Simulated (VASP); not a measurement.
**HfO2: single point with revPBE**

Crystal: HfO2.

```
Hf O
1.0
     5.13195    0.00000    0.00000
     0.00000    5.32534    0.00000
     0.00000    0.00000    5.02641
Hf O
4 8
Direct
  0.25002 0.78113 0.27338
  0.75002 0.71887 0.72662
  0.74998 0.21887 0.27338
  0.24998 0.28113 0.72662
  0.25004 0.13149 0.09352
  0.75004 0.36851 0.90648
  0.74996 0.86851 0.09352
  0.24996 0.63149 0.90648
  0.00000 0.50000 0.45011
  0.50000 0.00000 0.54989
  0.00000 0.00000 0.54985
  0.50000 0.50000 0.45015
```

```yaml
Program: VASP 6.6.1
Task: single point
Functional: revPBE
Potentials_or_basis: VASP PAW PBE potentials, release 64 (Hf_pv, O)
Cutoff: 520 eV
k_mesh: 5 × 5 × 6
Occupations: fermi-dirac, width 0.05 eV
Spin: no spin polarisation
```

The pressure is -3.0 GPa, the largest force is 0.096 eV/Å and the band gap on the k mesh is 3.93 eV (least direct gap 4.10 eV).

Forces on the atoms (eV/Å):
```
Hf   0.000  0.035  0.012
Hf   0.000 -0.035 -0.012
Hf   0.000 -0.035  0.012
Hf   0.000  0.035 -0.012
O    0.000 -0.069 -0.066
O    0.000  0.069  0.066
O    0.000  0.069 -0.066
O    0.000 -0.069  0.066
O    0.000  0.000  0.027
O    0.000  0.000 -0.027
O    0.000  0.000 -0.027
O    0.000  0.000  0.027
```

Stress tensor (GPa, compression positive):
```
-2.43  0.00  0.00
 0.00 -3.47  0.00
 0.00  0.00 -3.17
```

Levels at points of the mesh, in eV from the valence-band top:
```tsv
k point	band 40	band 41	band 42	band 43	band 44	band 45	band 46	band 47	band 48	band 49
(0.00, 0.00, 0.00)	-0.77	-0.53	-0.53	-0.17	-0.17	3.93	5.23	5.28	5.59	5.76
(0.00, 0.00, 0.50)	-0.85	-0.62	-0.32	-0.01	0.00	4.32	5.00	5.07	5.18	5.23
```

Run time: 4.8 min on 1 thread of Intel(R) Xeon(R) Platinum 8488C (Sapphire Rapids), with other jobs on the host, peak memory 0.36 GiB.

Caveat: the cell stands under tension; the PAW data sets were made with another functional, which shifts forces and pressure a little; spin-orbit coupling is left out, which moves the levels of the heavy elements. A k mesh can miss the band edges.
